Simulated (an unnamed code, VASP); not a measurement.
# InGa3AsP in VASP and in the unnamed code

The input INCAR:

```
ALGO = Normal ; EDIFF = 1E-6
ENCUT = 520 ; GGA = PE
ISIF = 2 ; ISMEAR = 0
LASPH = T ; LCHARG = F
LREAL = F ; LWAVE = F
NBANDS = 40 ; NELM = 60
PREC = Accurate ; SIGMA = 0.1
```

KPOINTS

```
k-points
0
Gamma
  3 3 4
```

File POSCAR:

```
InGa3AsP
1.0
    5.8476917900      0.0000000000      0.0000000000
   -2.9238459000      5.0642496500      0.0000000000
    0.0000000000      0.0000000000      4.2994905000
In Ga P As
1 3 1 1
Direct
    0.6666666700      0.3333333300      0.0000000000
    0.6650506700      0.8325253300      0.5000000000
    0.1674746700      0.8325253300      0.5000000000
    0.1674746700      0.3349493300      0.5000000000
    0.0000000000      0.0000000000      0.0000000000
    0.3333333300      0.6666666700      0.0000000000
```

Input for the unnamed code:

```yaml
crystal:
  lattice:
    - [5.84769179, 0.0, 0.0]
    - [-2.9238459, 5.06424965, 0.0]
    - [0.0, 0.0, 4.2994905]
  atoms:
    - { symbol: In, position: [0.66666667, 0.33333333, 0.0] }
    - { symbol: Ga, position: [0.66505067, 0.83252533, 0.5] }
    - { symbol: Ga, position: [0.16747467, 0.83252533, 0.5] }
    - { symbol: Ga, position: [0.16747467, 0.33494933, 0.5] }
    - { symbol: P, position: [0.0, 0.0, 0.0] }
    - { symbol: As, position: [0.33333333, 0.66666667, 0.0] }
basis:
  ecutwfc: 420
kpoints:
  mp_grid: { grid: [3, 3, 4] }
hamiltonian:
  xc: pbe
scf:
  occupations: { method: gaussian, width: 0.1 }
  lower_state_search: "off"
output:
  forces: true
  stress: true
  eigenvalues: true
```

Change from the starting cell: species swapped into the LaAlCuNi3 type (P-6m2, No. 187).

Alike in both runs: task single point; functional PBE; k mesh 3 × 3 × 4; occupations gaussian, width 0.1 eV; no spin polarisation.

|  | VASP | unnamed code |
| --- | --- | --- |
| version | VASP 6.6.1 | unnamed code |
| potentials or method | VASP PAW PBE potentials, release 64 (In_d, Ga_d, P, As) | scalar-relativistic, plane waves, PAW |
| plane-wave cutoff (eV) | 520 | 420 |
| valence electrons in the cell | 62 | 72 |

The unnamed code gave:

```
gap on the k mesh at the Fermi level (eV)                     : none
pressure (GPa)                                                : 0.3
traceless stress, the component that is largest in VASP (GPa) : -6.08
rms of the force components (eV/Å)                            : 0.191
```

Q: Which values does VASP return?

A: gap on the k mesh at the Fermi level (eV): none; pressure (GPa): 0.4; traceless stress, the component that is largest in VASP (GPa): -6.04; rms of the force components (eV/Å): 0.193.

Atom by atom the forces differ by 0.003 eV/Å (rms over components). A gap of «none» marks a metal or a gap that the smearing closes. VASP's potentials hold 62 valence electrons a cell and the unnamed code's 72, so a difference there can come from the potentials and not from the codes.

The k mesh is coarse, so the values compare programs but aren't converged.

Run times:

|  | VASP | unnamed code |
| --- | --- | --- |
| wall time | not given | 10 s |
| run on | 1 core | 1 thread |
| processor | Intel Xeon 8259CL | Intel Xeon at 2.5 GHz (Skylake/Cascade Lake) |
| launch command | `mpirun -np 1 vasp_std > vasp.out` | `dft run input.yaml --threads 1 --pin off --max-ram 2560MiB --backend cpu --events-out ev --progress --plain --runs-dir out` |

Each time is that of a single run on a shared host, so it is rough. A run may also have computed things that aren't shown. The unnamed code was a development build.
